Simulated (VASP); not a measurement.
# Cs3Li2 (Pm-3m) in VASP: notebook, part 2 of 2

VASP 6.6.1.

## Step 3: Relaxation of cell and atoms, PBE

This run uses another cell than the first one, of 75.71 Å³/atom.

The input, INCAR:

```
PREC = Accurate
ENCUT = 600
EDIFF = 1E-6
ISMEAR = 0
SIGMA = 0.1
LREAL = False
LASPH = True
NELM = 100
ALGO = Normal
ISIF = 3
LWAVE = False
LCHARG = False
GGA = PE
IBRION = 2
NSW = 100
EDIFFG = -0.01
```

The input, KPOINTS:

```
Automatic mesh
0
Gamma
  6 6 6
```

The input, POSCAR:

```
Cs3Li2
1.0
    7.2338737297      0.0000000000      0.0000000000
    0.0000000000      7.2338737297      0.0000000000
    0.0000000000      0.0000000000      7.2338737297
Cs Li
3 2
Direct
    0.0000000000      0.5000000000      0.5000000000
    0.5000000000      0.0000000000      0.5000000000
    0.5000000000      0.5000000000      0.0000000000
    0.5000000000      0.5000000000      0.5000000000
    0.0000000000      0.0000000000      0.0000000000
```

Potentials or basis: VASP PAW PBE potentials, release 64 (Cs_sv, Li_sv).

Started as:

```bash
> cat potpaw_PBE.64/Cs_sv/POTCAR potpaw_PBE.64/Li_sv/POTCAR > POTCAR
> mpirun -np 1 vasp_std > vasp.out
```

OUTCAR:

```text
PREC = Accurate
   ENCUT = 600
   EDIFF = 1E-6
   ISMEAR = 0
   LREAL = False
   LASPH = True
   NELM = 100
   ISIF = 3
   GGA = PE
   IBRION = 2
   NSW = 100
   EDIFFG = -0.01

 ion  position               nearest neighbor table
   1  0.000  0.500  0.500-
   2  0.500  0.000  0.500-
   3  0.500  0.500  0.000-
   4  0.500  0.500  0.500-
   5  0.000  0.000  0.000-

  LATTYP: Found a simple cubic cell.
 ALAT       =     7.2338737297

  Lattice vectors:

 A1 = (   7.2338737297,   0.0000000000,   0.0000000000)
 A2 = (   0.0000000000,   7.2338737297,   0.0000000000)
 A3 = (   0.0000000000,   0.0000000000,   7.2338737297)

Analysis of symmetry for initial positions (statically):
=====================================================================
 Subroutine PRICEL returns:
 Original cell was already a primitive cell.

 Routine SETGRP: Setting up the symmetry group for a
 simple cubic supercell.

 Subroutine GETGRP returns: Found 48 space group operations
 (whereof 48 operations were pure point group operations)
 out of a pool of 48 trial point group operations.
[... 149 lines left out ...]
 Gauss-broadening in eV      SIGMA  =   0.10
  energy-cutoff  :      600.00
  volume of cell :      378.54
 maximum number of plane-waves:     12693
 NGX is ok and might be reduce to    60

--------------------------------------- Ionic step        1  -------------------------------------------

 number of electron      32.9999986 magnetization

 Free energy of the ion-electron system (eV)
  ---------------------------------------------------
  ext. energy  EPLUGINS =         0.00000000
  ---------------------------------------------------
  free energy    TOTEN  =        -4.88536386 eV

  energy without entropy =       -4.86099927  energy(sigma->0) =       -4.87318157

------------------------ aborting loop because EDIFF is reached ----------------------------------------

  FORCE on cell =-STRESS in cart. coord.  units (eV):
  Direction    XX          YY          ZZ          XY          YZ          ZX
  --------------------------------------------------------------------------------------
  -------------------------------------------------------------------------------------
  Total        0.8366255      0.8366255      0.8366255      0.0000000      0.0000000     -0.0000000
  in kB        3.5410243      3.5410243      3.5410243      0.0000000      0.0000000     -0.0000000
  external PRESSURE =       3.5410243 kB  Pullay stress =       0.0000000 kB
[... 104 lines left out ...]
--------------------------------------- Ionic step        4  -------------------------------------------

 number of electron      33.0000019 magnetization

 Free energy of the ion-electron system (eV)
  ---------------------------------------------------
  ext. energy  EPLUGINS =         0.00000000
  ---------------------------------------------------
  free energy    TOTEN  =        -4.93944282 eV

  energy without entropy =       -4.91127746  energy(sigma->0) =       -4.92536014

 E-fermi :   0.0591     XC(G=0):  -5.3454

 val. band max:        0.0492869972   @ k =   0.5000   0.3333   0.1667
 cond. band min:       0.0690699028   @ k =   0.5000   0.3333   0.0000
 fundamental gap:      0.0197829056
 Fermi energy:         0.0591383767

 k-point     1 :       0.0000    0.0000    0.0000
  band No.  band energies     occupation
      1     -48.2225      2.00000
      2     -47.7109      2.00000
      3     -23.5297      2.00000
      4     -23.5211      2.00000
      5     -23.5211      2.00000
      6     -10.4087      2.00000
[... 481 lines left out ...]
  FREE ENERGIE OF THE ION-ELECTRON SYSTEM (eV)
  ---------------------------------------------------
  free  energy   TOTEN  =        -4.9394428201 eV

  energy  without entropy=       -4.9112774637  energy(sigma->0) =       -4.92536014

 reached required accuracy - stopping structural energy minimisation
```

OSZICAR:

```text
N       E                     dE             d eps       ncg     rms          rms(c)
DAV:   1     0.282741829680E+03    0.28274E+03   -0.11698E+04   800   0.142E+03
DAV:   2     0.388591762306E+02   -0.24388E+03   -0.24017E+03  1124   0.256E+02
DAV:   3    -0.194758357216E+00   -0.39054E+02   -0.38785E+02   932   0.100E+02
[... 39 lines left out ...]
DAV:   4    -0.493947770566E+01   -0.10722E-03   -0.57354E-03  1060   0.370E-01    0.116E-01
DAV:   5    -0.493942034001E+01    0.57366E-04   -0.83771E-04  1240   0.141E-01    0.334E-02
DAV:   6    -0.493943044681E+01   -0.10107E-04   -0.60134E-05  1312   0.304E-02    0.234E-02
DAV:   7    -0.493944328547E+01   -0.12839E-04   -0.82662E-06  1280   0.195E-02    0.427E-03
DAV:   8    -0.493944282012E+01    0.46535E-06   -0.39355E-06   904   0.586E-03
   4 F= -.49394428E+01 E0= -.49253601E+01  d E =-.540790E-01
```

CONTCAR:

```text
Cs3Li2
   1.00000000000000
     7.5534218174490544    0.0000000000000000   -0.0000000000000000
     0.0000000000000000    7.5534218174490544    0.0000000000000000
     0.0000000000000000    0.0000000000000000    7.5534218174490544
  Cs              Li
     3     2
Direct
     0.0000000000000000    0.5000000000000000    0.5000000000000000
     0.5000000000000000    0.0000000000000000    0.5000000000000000
     0.5000000000000000    0.5000000000000000    0.0000000000000000
     0.5000000000000000    0.5000000000000000    0.5000000000000000
     0.0000000000000000    0.0000000000000000    0.0000000000000000

  0.00000000E+00  0.00000000E+00  0.00000000E+00
  0.00000000E+00  0.00000000E+00  0.00000000E+00
  0.00000000E+00  0.00000000E+00  0.00000000E+00
  0.00000000E+00  0.00000000E+00  0.00000000E+00
  0.00000000E+00  0.00000000E+00  0.00000000E+00
```

It took 4.6 min on 1 thread of Intel Xeon 6975P-C (Granite Rapids), shared host; peak memory 0.62 GiB.

Results:

* Free energy: -4.9394 eV
* Relaxed volume: 86.19 Å³/atom
* Relaxed cell: a = 7.553 Å, b = 7.553 Å, c = 7.553 Å, α = 90.00°, β = 90.00°, γ = 90.00°
* Space group after relaxing (to 0.1 Å): Pm-3m (No. 221)
* Energy gained by relaxing: 10.8 meV/atom
* Ionic steps: 4
* Pressure after relaxing: 0.0 GPa
* Band gap on the k mesh: zero (an odd number of electrons rules out a gap without spin polarisation)

The path:
```tsv
step	energy change (eV)	largest force (eV/Å)	pressure (GPa)	volume (Å³)
1	0.0000	0.0000	0.35	378.54
2	-0.0182	0.0000	0.28	387.78
3	-0.0499	0.0000	0.09	416.41
4	-0.0541	0.0000	0.01	430.95
```

Final structure:
```
CELL_PARAMETERS angstrom
7.55342 0.00000 0.00000
0.00000 7.55342 0.00000
0.00000 0.00000 7.55342
ATOMIC_POSITIONS crystal
Cs 0.00000 0.50000 0.50000
Cs 0.50000 0.00000 0.50000
Cs 0.50000 0.50000 0.00000
Li 0.50000 0.50000 0.50000
Li 0.00000 0.00000 0.00000
```

Caveat: the cutoff is under 1.25 times the usual one of these potentials, so pressure, stress and relaxed cells hold a basis-set (Pulay) error; spin-orbit coupling is left out, which moves the levels of the heavy elements.
